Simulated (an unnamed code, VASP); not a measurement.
# Two plane-wave programs on AgRh4

```xyz
5
Lattice="-2.6329 2.6329 2.6329 2.6329 -2.6329 2.6329 2.6329 2.6329 -2.6329" Properties=species:S:1:pos:R:3 pbc="T T T"
Ag    0.0000    0.0000    0.0000
Rh    1.3165    1.3165   -1.3165
Rh    1.3165   -1.3165    1.3165
Rh   -1.3165    1.3165    1.3165
Rh    1.3165    1.3165    1.3165
```

Change from the starting cell: species swapped into the MnGa4 type (Im-3m, No. 229).

Alike in both runs: task relaxation of cell and atoms; functional PBE; k mesh 6 × 6 × 6; occupations gaussian, width 0.1 eV; no spin polarisation.

|  | VASP | unnamed code |
| --- | --- | --- |
| version | VASP 6.6.1 | unnamed code |
| potentials or method | VASP PAW PBE potentials, release 64 (Ag, Rh_pv) | scalar-relativistic, plane waves, PAW |
| plane-wave cutoff (eV) | 600 | 420 |
| valence electrons in the cell | 71 | 87 |

|  | VASP | unnamed code | unnamed code less VASP |
| --- | --- | --- | --- |
| gap on the k mesh at the Fermi level, each at its own relaxed structure (eV) | none | none | - |
| relaxed volume (Å³/atom) | 18.85 | 18.86 | +0.010 |
| relaxed length of the cell vector where the two differ most in proportion (Å) | 4.965 | 4.966 | +0.0009 |

A gap of «none» marks a metal or a gap that the smearing closes. VASP's potentials hold 71 valence electrons a cell and the unnamed code's 87, so a difference there can come from the potentials and not from the codes.

Noted on VASP's run: the volume moved by over 15 %.

Time and hardware:

|  | VASP | unnamed code |
| --- | --- | --- |
| wall time | not given | 27 s |
| run on | 1 core | 1 thread |
| processor | Intel Xeon Platinum 8259CL (Skylake/Cascade Lake) | AMD EPYC 7R13 (Zen 3) |
| launch command | `mpirun -np 1 vasp_std > vasp.out` | `dft run input.yaml --threads 1 --pin off --max-ram 2560MiB --backend cpu --events-out ev --progress --plain --runs-dir out` |

Each time is that of a single run on a host shared with other jobs, which can slow it. The unnamed code's time covers its whole relaxation, of 8 steps. The unnamed code was a development build. These times show the scale of the cost.
